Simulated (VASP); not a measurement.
A run of VASP 6.6.1 is set up as follows.

File POSCAR:

```
NaCl
1.0
    0.0000000000      2.8027319616      2.8027319616
    2.8027319616      0.0000000000      2.8027319616
    2.8027319616      2.8027319616      0.0000000000
Na Cl
1 1
Direct
    0.0000000000      0.0000000000      0.0000000000
    0.5000000000      0.5000000000      0.5000000000
```

Contents of INCAR.step1:

```
ALGO = Normal ; EDIFF = 1E-5
ENCUT = 1250 ; GGA = PE
GGA_COMPAT = False ; ISMEAR = -1
LASPH = True ; LCHARG = False
LREAL = False ; LWAVE = True
NBANDS = 15 ; NELM = 120
PREC = Accurate ; SIGMA = 0.5
```

Contents of INCAR.step2:

```
ALGO = Normal ; EDIFF = 1E-6
ENCUT = 1250 ; GGA_COMPAT = False
ISIF = 2 ; ISMEAR = -1
ISTART = 1 ; LASPH = True
LCHARG = True ; LELF = True
LMIXTAU = True ; LREAL = False
LVHAR = True ; LWAVE = False
METAGGA = R2SCAN ; NBANDS = 15
NELM = 120 ; PREC = Accurate
SIGMA = 0.5
```

Contents of KPOINTS:

```
k-points
0
Gamma
  6 6 6
```

Potentials or basis: VASP PAW PBE potentials, release 64 (Na_sv, Cl).

Launch:

```sh
$ cat potpaw_PBE.64/Na_sv/POTCAR potpaw_PBE.64/Cl/POTCAR > POTCAR
$ cp INCAR.step1 INCAR
$ mpirun -np 1 vasp_std > vasp.out
$ cp INCAR.step2 INCAR
$ mpirun -np 1 vasp_std > vasp.out
```

What does it give for the band gap on the k mesh?

5.97 eV.

Estimate the pressure.

0.0 GPa.

Caveat: so wide a smearing shifts energies and pressures; the PAW data sets were made with another functional, which shifts forces and pressure a little. r2SCAN opens gaps a little over a GGA but as a rule still falls short of measured ones.

Timing: the r2SCAN single point behind this (2 atoms in its input) took 5 min of wall time on one MPI rank of Intel Xeon Platinum 8259CL (Skylake/Cascade Lake). The host was shared, so the time is rough.
